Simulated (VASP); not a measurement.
## KBr: single point with PBE

Crystal: KBr.

```
K Br
1.0
     3.28233   -3.31593   -0.68405
     3.28233    3.31593   -0.68405
    -2.57816    0.00000    3.96589
K Br
1 1
Cartesian
  1.9933 0.0000 1.2989
  -1.2891 0.0000 1.9829
```

The cell was generated, and may not be a known phase.

* Program: VASP 6.6.1
* Task: single point
* Functional: PBE
* Potentials or basis: VASP PAW PBE potentials, release 64 (K_sv, Br)
* Cutoff: 500 eV
* k mesh: 4 × 4 × 4
* Occupations: gaussian, width 0.15 eV
* Spin: no spin polarisation

```yaml
Pressure: 0.2 GPa
Band_gap_on_the_k_mesh: 4.33 eV
```

Stress tensor (GPa, compression positive):
```
 0.07  0.00 -0.03
 0.00  0.39  0.00
-0.03  0.00  0.07
```

Levels at points of the mesh, in eV from the valence-band top:
| k point | band 5 | band 6 | band 7 | band 8 | band 9 | band 10 | band 11 | band 12 |
| --- | --- | --- | --- | --- | --- | --- | --- | --- |
| (0.00, 0.00, 0.00) | -11.34 | -0.01 | 0.00 | 0.00 | 4.33 | 7.54 | 7.59 | 7.63 |
| (0.50, 0.00, 0.00) | -11.11 | -1.11 | -0.31 | -0.30 | 6.50 | 8.08 | 9.64 | 9.66 |
| (0.50, 0.50, 0.00) | -11.38 | -0.77 | -0.30 | -0.28 | 5.89 | 7.07 | 9.31 | 9.34 |
| (0.00, 0.00, 0.50) | -11.37 | -0.78 | -0.28 | -0.27 | 5.90 | 7.05 | 9.27 | 9.29 |
| (0.50, 0.00, 0.50) | -11.11 | -1.11 | -0.32 | -0.31 | 6.50 | 8.10 | 9.64 | 9.68 |
| (0.50, 0.50, 0.50) | -11.37 | -0.78 | -0.28 | -0.27 | 5.90 | 7.05 | 9.28 | 9.29 |

Wall time 32 s on 1 thread of Intel(R) Xeon(R) 6975P-C (Granite Rapids), with other jobs on the host, peak memory 0.21 GiB.
